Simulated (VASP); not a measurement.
Wanted: the native input for a VASP 6.6.1 run.

```yaml
Task: single point
Functional: PBE
Dispersion: D4
Potentials_or_basis: VASP PAW PBE potentials, release 64 (W_sv, S)
Cutoff: 520 eV
k_mesh: 8 × 8 × 8
Occupations: fermi-dirac, width 0.02 eV
Spin: no spin polarisation
Dipole_correction: no
Further_INCAR_settings: ALGO = Normal; EDIFF = 1e-06; NBANDS = 20
```

The structure of WS2 lies in POSCAR:

```
WS2
1.0
    1.5794575982      0.9119002695      6.0714183349
   -1.5794575982      0.9119002695      6.0714183349
    0.0000000000     -1.8238005390      6.0714183349
W S
1 2
Direct
   -0.0000219331     -0.0000219331     -0.0000219331
    0.4197001294      0.4197001294      0.4197001294
    0.2469884704      0.2469884704      0.2469884704
```

One way to write it, as run:

INCAR

```
SYSTEM = WS2
  ALGO = Normal
  EDIFF = 1E-6
  ENCUT = 520
  GGA = PE
  ISIF = 2
  ISMEAR = -1
  IVDW = 13
  LASPH = .True.
  LCHARG = .False.
  LREAL = .False.
  LWAVE = .False.
  NBANDS = 20
  NELM = 60
  PREC = Accurate
  SIGMA = 0.02
```

KPOINTS

```
k-points
0
Gamma
  8 8 8
  0 0 0
```

Potentials or basis: VASP PAW PBE potentials, release 64 (W_sv, S).

Run with:

```console
$ cat potpaw_PBE.64/W_sv/POTCAR potpaw_PBE.64/S/POTCAR > POTCAR
$ mpirun -np 1 vasp_std > vasp.out
```

It gave:

The pressure is 0.0 GPa and the largest force is 0.005 eV/Å. The band gap on the k mesh is 1.11 eV (least direct gap 2.24 eV) and the dispersion energy per atom is -0.449 eV.

Caveat: spin-orbit coupling is left out, which moves the levels of the heavy elements.

Wall time 5.1 min on 1 thread of Intel Xeon 8259CL, with other jobs on the host, peak memory 0.35 GiB.
